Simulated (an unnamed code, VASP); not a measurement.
**One calculation of Ge, two programs**

File INCAR:

```
  PREC = Accurate
  ENCUT = 600
  EDIFF = 1E-7
  ISMEAR = 0
  SIGMA = 0.1
  LREAL = False
  LASPH = True
  NELM = 100
  ALGO = Normal
  ISIF = 3
  LWAVE = False
  LCHARG = False
  GGA = PE
  IBRION = 2
  NSW = 90
  EDIFFG = -0.04
```

KPOINTS

```
Automatic mesh
0
Gamma
  6 6 6
```

The input POSCAR:

```
Ge
1.0
    3.0614416627      0.0000000000      0.0000000000
   -1.5307208313      2.6512862521      0.0000000000
    0.0000000000      0.0000000000      2.8605345535
Ge
1
Direct
    0.0000000000      0.0000000000      0.0000000000
```

Input for the unnamed code:

```yaml
crystal:
  lattice:
    - [3.0614416627, 0.0, 0.0]
    - [-1.5307208313, 2.6512862521, 0.0]
    - [0.0, 0.0, 2.8605345535]
  atoms:
    - { symbol: Ge, position: [0.0, 0.0, 0.0] }
basis:
  ecutwfc: 420
kpoints:
  mp_grid: { grid: [6, 6, 6] }
hamiltonian:
  xc: pbe
scf:
  occupations: { method: gaussian, width: 0.1 }
  lower_state_search: "off"
output:
  forces: true
  stress: true
  eigenvalues: true
relax:
  adjacent_minimum: "off"
  f_tol: 0.04
  max_steps: 70
  cell: { stress_tol: 0.4 }
```

Alike in both runs: task relaxation of cell and atoms; functional PBE; k mesh 6 × 6 × 6; occupations gaussian, width 0.1 eV; no spin polarisation.

```csv
,VASP,unnamed code
version,VASP 6.6.1,unnamed code
potentials or method,"VASP PAW PBE potentials, release 64 (Ge_d), cutoff 600 eV","scalar-relativistic, plane waves, PAW"
valence electrons in the cell,14,14
```

The unnamed code gave:

| Item | Value |
| --- | --- |
| gap on the k mesh at the Fermi level, each at its own relaxed structure (eV) | none |
| relaxed volume (Å³/atom) | 19.72 |
| relaxed length of the cell vector where the two differ most in proportion (Å) | 2.848 |

Which values does VASP return?

gap on the k mesh at the Fermi level, each at its own relaxed structure (eV): none; relaxed volume (Å³/atom): 19.68; relaxed length of the cell vector where the two differ most in proportion (Å): 2.847.

A gap of «none» marks a metal or a gap that the smearing closes.

The k mesh is coarse, so the values compare programs but aren't converged. Noted on VASP's run: the volume moved by over 15 %.
